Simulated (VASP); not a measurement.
Here is a VASP 6.6.1 calculation.

INCAR

```
PREC = Accurate
ENCUT = 600
EDIFF = 1E-6
ISMEAR = 0
SIGMA = 0.05
LREAL = F
LASPH = T
NELM = 120
ALGO = Normal
ISIF = 2
LWAVE = F
LCHARG = T
LELF = T
LVHAR = T
NBANDS = 18
GGA_COMPAT = F
```

File KPOINTS:

```
regular mesh
0
Gamma
  8 8 8
```

File POSCAR:

```
HfO2
1.0
    0.0000000000      2.4834798793      2.4834798793
    2.4834798793      0.0000000000      2.4834798793
    2.4834798793      2.4834798793      0.0000000000
Hf O
1 2
Direct
    0.0000000000      0.0000000000      0.0000000000
    0.2500000000      0.2500000000      0.2500000000
    0.7500000000      0.7500000000      0.7500000000
```

Potentials or basis: VASP PAW LDA potentials, release 64 (Hf_pv, O).

The run is started by

```sh
$ cat potpaw_LDA.64/Hf_pv/POTCAR potpaw_LDA.64/O/POTCAR > POTCAR
$ mpirun -np 1 vasp_std > vasp.out
```

(1) Estimate the pressure.

(2) Estimate the band gap on the k mesh.

## Answers

(1) 2.4 GPa.

(2) 3.76 eV.

Caveat: spin-orbit coupling is left out, which moves the levels of the heavy elements.

Cost: the LDA single point behind this (3 atoms in its input) took 6.2 s of wall time on one MPI rank of Intel Xeon 8481C. The host was shared, so the time is rough.
